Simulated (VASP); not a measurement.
# Ir (P6/mmm) in VASP: single point with PBE

Aim: the single point of Ir with PBE.

Program: VASP 6.6.1. These are calculated values, not measurements. Logs are shortened: lines on timing, memory, paths and dates and some standing lists are left out, and cuts for length are marked.

### 1 The cell of the first run

Symmetry: P6/mmm, No. 191, hexagonal system. Conventional cell: a = 2.740 Å, b = 2.740 Å, c = 4.355 Å, α = 90.00°, β = 90.00°, γ = 120.00°. Ir (site symmetry 6/mmm) has 6 Ir at 2.74 Å within 3.6 Å.

### 2 Single point, PBE

Contents of INCAR:

```
PREC = Accurate
ENCUT = 500
EDIFF = 1E-6
ISMEAR = 1
SIGMA = 0.1
LREAL = F
LASPH = T
NELM = 120
ALGO = Normal
ISIF = 2
LWAVE = F
LCHARG = T
GGA = PE
LELF = T
LVHAR = T
NBANDS = 10
GGA_COMPAT = F
```

Contents of KPOINTS:

```
Automatic mesh
0
Gamma
  10 10 5
```

Contents of POSCAR:

```
Ir
1.0
    2.7399100000      0.0000000000      0.0000000000
   -1.3699500000      2.3728300000      0.0000000000
    0.0000000000      0.0000000000      4.3554600000
Ir
1
Direct
    0.6666666667      0.3333333333      0.5000000000
```

Potentials or basis: VASP PAW PBE potentials, release 64 (Ir).

Started as:

```sh
$ cat potpaw_PBE.64/Ir/POTCAR > POTCAR
$ mpirun -np 1 vasp_std > vasp.out
```

OUTCAR:

```text
PREC = Accurate
   ENCUT = 500
   EDIFF = 1E-6
   ISMEAR = 1
   LREAL = F
   LASPH = T
   NELM = 120
   ISIF = 2
   GGA = PE

 ion  position               nearest neighbor table
   1  0.667  0.333  0.500-

  LATTYP: Found a hexagonal cell.
 ALAT       =     2.7399100000
 C/A-ratio  =     1.5896361559

  Lattice vectors:

 A1 = (   2.7399100000,   0.0000000000,   0.0000000000)
 A2 = (  -1.3699500000,   2.3728300000,   0.0000000000)
 A3 = (   0.0000000000,   0.0000000000,   4.3554600000)

Analysis of symmetry for initial positions (statically):
=====================================================================
 Subroutine PRICEL returns:
 Original cell was already a primitive cell.

 Routine SETGRP: Setting up the symmetry group for a
 hexagonal supercell.

 Subroutine GETGRP returns: Found 24 space group operations
 (whereof 12 operations were pure point group operations)
 out of a pool of 24 trial point group operations.

The static configuration has the point symmetry D_3h.
 The point group associated with its full space group is D_6h.

Analysis of symmetry for dynamics (positions and initial velocities):
=====================================================================
 Subroutine PRICEL returns:
 Original cell was already a primitive cell.

 Routine SETGRP: Setting up the symmetry group for a
 hexagonal supercell.

 Subroutine GETGRP returns: Found 24 space group operations
 (whereof 12 operations were pure point group operations)
 out of a pool of 24 trial point group operations.

The dynamic configuration has the point symmetry D_3h.
 The point group associated with its full space group is D_6h.

 Subroutine INISYM returns: Found 24 space group operations
 (whereof 12 operations are pure point group operations),
 and found     1 'primitive' translations

----------------------------------------------------------------------------------------

                                     Primitive cell

  volume of cell :      28.3163

  direct lattice vectors                    reciprocal lattice vectors
     2.739910000  0.000000000  0.000000000     0.364975492  0.210718077  0.000000000
    -1.369950000  2.372830000  0.000000000     0.000000000  0.421437693  0.000000000
     0.000000000  0.000000000  4.355460000     0.000000000  0.000000000  0.229596874

  length of vectors
     2.739910000  2.739906059  4.355460000     0.421437086  0.421437693  0.229596874

  position of ions in fractional coordinates (direct lattice)
     0.666666667  0.333333333  0.500000000

  ion indices of the primitive-cell ions
   primitive index   ion index
                 1           1

----------------------------------------------------------------------------------------

 KPOINTS: Automatic mesh

Automatic generation of k-mesh.
 Grid dimensions read from file:
 generate k-points for:   10   10    5

 Generating k-lattice:

  Cartesian coordinates                     Fractional coordinates (reciprocal lattice)
     0.036497549  0.021071808  0.000000000     0.100000000  0.000000000  0.000000000
     0.000000000  0.042143769  0.000000000     0.000000000  0.100000000  0.000000000
     0.000000000  0.000000000  0.045919375     0.000000000  0.000000000  0.200000000

  Length of vectors
     0.042143709  0.042143769  0.045919375

  Shift w.r.t. Gamma in fractional coordinates (k-lattice)
     0.000000000  0.000000000  0.000000000

 Subroutine IBZKPT returns following result:
 ===========================================

 Found     42 irreducible k-points:

 Following reciprocal coordinates:
            Coordinates               Weight
  0.000000  0.000000  0.000000      1.000000
  0.100000  0.000000  0.000000      6.000000
  0.200000  0.000000  0.000000      6.000000
  0.300000 -0.000000  0.000000      6.000000
  0.400000 -0.000000  0.000000      6.000000
  0.500000 -0.000000  0.000000      3.000000
[... 16 lines left out ...]
  0.300000  0.100000  0.200000     24.000000
  0.400000  0.100000  0.200000     24.000000
 [... further k-points ...]
   k-points           NKPTS =     42   k-points in BZ     NKDIM =     42   number of bands    NBANDS=     10
   number of dos      NEDOS =    301   number of ions     NIONS =      1
   total plane-waves  NPLWV =  12800
   dimension x,y,z NGX =    20 NGY =   20 NGZ =   32
   dimension x,y,z NGXF=    40 NGYF=   40 NGZF=   64
   ions per type =               1
   NGX,Y,Z   is equivalent  to a cutoff of  12.14, 12.14, 12.21 a.u.
   NGXF,Y,Z  is equivalent  to a cutoff of  24.27, 24.27, 24.43 a.u.
 SYSTEM =  unknown system
   PREC   = accura    normal or accurate (medium, high low for compatibility)
   ISTART =      0    job   : 0-new  1-cont  2-samecut
   ICHARG =      2    charge: 1-file 2-atom 10-const
   ISPIN  =      1    spin polarized calculation?
   LNONCOLLINEAR =      F non collinear calculations
   LSORBIT =      F    spin-orbit coupling
   LASPH  =      T    aspherical Exc in radial PAW
   ENCUT  =  500.0 eV  36.75 Ry    6.06 a.u.   5.00  5.00  7.94*2*pi/ulx,y,z
   NELM   =    120;   NELMIN=  2; NELMDL= -5     # of ELM steps
   EDIFF  = 0.1E-05   stopping-criterion for ELM
   LREAL  =      F    real-space projection
   EDIFFG = 0.1E-04   stopping-criterion for IOM
   NSW    =      0    number of steps for IOM
   IBRION =     -1    ionic relax: 0-MD 1-quasi-New 2-CG
   NFREE  =      0    steps in history (QN), initial steepest desc. (CG)
   ISIF   =      2    stress and relaxation
   ISYM   =      2    0-nonsym 1-usesym 2-fastsym
   POTIM  = 0.5000    time-step for ionic-motion
   TEBEG  =    0.0;   TEEND  =   0.0 temperature during run
   PSTRESS=    0.0 pullay stress
   NELECT =       9.0000    total number of electrons
   NUPDOWN=      -1.0000    fix difference up-down
   EMIN   =  10.00;   EMAX   =-10.00  energy-range for DOS
   EFERMI =   0.00;   METHOD = LEGACY
   ISMEAR =     1;   SIGMA  =   0.10  broadening in eV -4-tet -1-fermi 0-gaus
   EFERMI_NEDOS =   21; number of points for ismear=-14 and -15
   IALGO  =     38    algorithm
   IMIX   =      4    mixing-type and parameters
     AMIX     =   0.40;   BMIX     =  1.00
     AMIX_MAG =   1.60;   BMIX_MAG =  1.00
  volume/ion in A,a.u.               =      28.32       191.09
  Fermi-wavevector in a.u.,A,eV,Ry     =   1.117232  2.111262 16.982891  1.248207
  Thomas-Fermi vector in A             =   2.253853
   LORBIT       =      0    0 simple, 1 ext, 2 COOP (PROOUT), +10 PAW based schemes
   GGA     = PE    functional components
   LHFCALC =     F    Hartree Fock is set to
   AEXX    =    0.0000 exact exchange contribution
   IVDW    =     0    specifies the selected vdW correction
   LEPSILON=     F    determine dielectric tensor
   LRPA    =     F    only Hartree local field effects (RPA)
 non-spin polarized calculation
 Methfessel and Paxton  Order N= 1 SIGMA  =   0.10
  energy-cutoff  :      500.00
  volume of cell :       28.32
 maximum number of plane-waves:       738
 NGX is ok and might be reduce to    20
   NGX =  9   NGY =  9   NGZ = 15

 number of electron       8.9999998 magnetization

 Free energy of the ion-electron system (eV)
  ---------------------------------------------------
  ext. energy  EPLUGINS =         0.00000000
  ---------------------------------------------------
  free energy    TOTEN  =        -6.82770452 eV

  energy without entropy =       -6.82572926  energy(sigma->0) =       -6.82704610

 E-fermi :   1.7274     XC(G=0):  -9.5759

 val. band max:        1.7153905408   @ k =   0.2000   0.1000   0.2000
 cond. band min:       1.7421261802   @ k =   0.4000  -0.0000   0.4000
 fundamental gap:      0.0267356394
 Fermi energy:         1.7273967906

 k-point     1 :       0.0000    0.0000    0.0000
  band No.  band energies     occupation
      1      -5.2950      2.00000
      2      -0.5958      2.00000
      3      -0.5191      2.00000
      4      -0.5191      2.00000
      5       2.4556     -0.00000
      6       2.4556     -0.00000
      7       5.7954      0.00000
      8      11.4118      0.00000
      9      18.5731      0.00000
     10      25.7162      0.00000

 k-point     2 :       0.1000    0.0000    0.0000
  band No.  band energies     occupation
      1      -4.8795      2.00000
      2      -0.7386      2.00000
      3      -0.4457      2.00000
      4      -0.2151      2.00000
      5       1.7536      0.57312
      6       2.3797     -0.00000
      7       6.6998      0.00000
      8      11.5282      0.00000
      9      19.1216      0.00000
     10      23.2953      0.00000

 k-point     3 :       0.2000    0.0000    0.0000
  band No.  band energies     occupation
      1      -3.8411      2.00000
      2      -1.0529      2.00000
      3      -0.0303      2.00000
      4       0.5940      2.00000
      5       0.6453      2.00000
      6       2.1860     -0.00000
      7       8.4460      0.00000
      8      11.8780      0.00000
      9      18.1738      0.00000
     10      21.8087      0.00000

 k-point     4 :       0.3000   -0.0000    0.0000
  band No.  band energies     occupation
      1      -3.2624      2.00000
      2      -0.3803      2.00000
      3      -0.1725      2.00000
      4       0.5421      2.00000
      5       1.8811     -0.05198
      6       1.9560     -0.00570
      7      10.3075      0.00000
      8      12.4594      0.00000
      9      14.4350      0.00000
     10      20.2695      0.00000

 k-point     5 :       0.4000   -0.0000    0.0000
  band No.  band energies     occupation
      1      -3.4627      2.00000
      2      -1.0043      2.00000
      3       1.0505      2.00000
      4       1.7770      0.26437
      5       2.2145     -0.00000
      6       3.0973     -0.00000
      7      10.7275      0.00000
      8      11.8786      0.00000
      9      13.3295      0.00000
     10      18.4138      0.00000

 k-point     6 :       0.5000   -0.0000    0.0000
  band No.  band energies     occupation
      1      -3.5934      2.00000
      2      -1.2179      2.00000
      3       1.2678      2.00000
      4       1.7102      1.28685
      5       3.6413     -0.00000
      6       4.0386      0.00000
      7       8.5415      0.00000
      8      12.5523      0.00000
      9      13.9218      0.00000
     10      17.6339      0.00000
[... 183 lines left out ...]
 k-point    21 :       0.1000    0.1000    0.2000
  band No.  band energies     occupation
      1      -4.0484      2.00000
      2      -1.1014      2.00000
      3       0.0023      2.00000
      4       0.4481      2.00000
      5       0.9179      2.00000
      6       2.1977     -0.00000
      7       6.4447      0.00000
      8      13.8007      0.00000
      9      19.6424      0.00000
     10      20.7946      0.00000

 k-point    22 :       0.2000    0.1000    0.2000
  band No.  band energies     occupation
      1      -2.9698      2.00000
      2      -1.2656      2.00000
      3      -0.1833      2.00000
      4       0.6710      2.00000
      5       1.7154      1.20160
      6       1.8962     -0.03814
      7       7.8884      0.00000
      8      14.5651      0.00000
      9      16.8202      0.00000
     10      19.0554      0.00000

 k-point    23 :       0.3000    0.1000    0.2000
  band No.  band energies     occupation
      1      -2.9485      2.00000
      2      -0.8070      2.00000
      3       0.1932      2.00000
      4       1.1216      2.00000
      5       1.6015      2.07056
      6       3.3956     -0.00000
      7       9.4564      0.00000
      8      12.7799      0.00000
      9      15.3225      0.00000
     10      17.4925      0.00000

 k-point    24 :       0.4000    0.1000    0.2000
  band No.  band energies     occupation
      1      -3.2037      2.00000
      2      -1.1453      2.00000
      3       1.3829      2.00001
      4       1.4479      2.00056
      5       1.9084     -0.02810
      6       5.2897      0.00000
      7       9.2494      0.00000
      8      11.2624      0.00000
      9      14.2461      0.00000
     10      16.4957      0.00000

 [... further k-points ...]
[... 5 lines left out ...]
  --------------------------------------------------------------------------------------
  -------------------------------------------------------------------------------------
  Total       -4.9588126     -4.9588056     -0.5069898     -0.0000104     -0.0000000      0.0000000
  in kB     -280.5765215   -280.5761280    -28.6861877     -0.0005912     -0.0000000      0.0000000
  external PRESSURE =    -196.6129458 kB  Pullay stress =       0.0000000 kB

 VOLUME and BASIS-vectors are now :
 -----------------------------------------------------------------------------
  energy-cutoff  :      500.00
  volume of cell :       28.32
      direct lattice vectors                 reciprocal lattice vectors
     2.739910000  0.000000000  0.000000000     0.364975492  0.210718077  0.000000000
    -1.369950000  2.372830000  0.000000000     0.000000000  0.421437693  0.000000000
     0.000000000  0.000000000  4.355460000     0.000000000  0.000000000  0.229596874

 POSITION                                       TOTAL-FORCE (eV/Angst)
 -----------------------------------------------------------------------------------
      1.36996      0.79094      2.17773         0.000000      0.000000      0.000000
 -----------------------------------------------------------------------------------
    total drift:                                0.000000     -0.000000      0.000000

  FREE ENERGIE OF THE ION-ELECTRON SYSTEM (eV)
  ---------------------------------------------------
  free  energy   TOTEN  =        -6.8277045199 eV

  energy  without entropy=       -6.8257292578  energy(sigma->0) =       -6.82704610
```

Wall time 15 s (1 thread of Intel Xeon 8259CL, shared host); peak memory 0.14 GiB.

What came out:

- Free energy: -6.8277 eV
- Pressure: -19.7 GPa

Stress tensor (GPa, compression positive):
```
-28.06   0.00   0.00
  0.00 -28.06   0.00
  0.00   0.00  -2.87
```

Levels at points of the mesh, in eV from the Fermi level:
```tsv
k point	band 1	band 2	band 3	band 4	band 5	band 6	band 7	band 8	band 9	band 10
(0.00, 0.00, 0.00)	-7.02	-2.32	-2.25	-2.25	0.73	0.73	4.07	9.68	16.85	23.99
(0.50, 0.00, 0.00)	-5.32	-2.95	-0.46	-0.02	1.91	2.31	6.81	10.82	12.19	15.91
```

Caveat: spin-orbit coupling is left out, which moves the levels of the heavy elements.
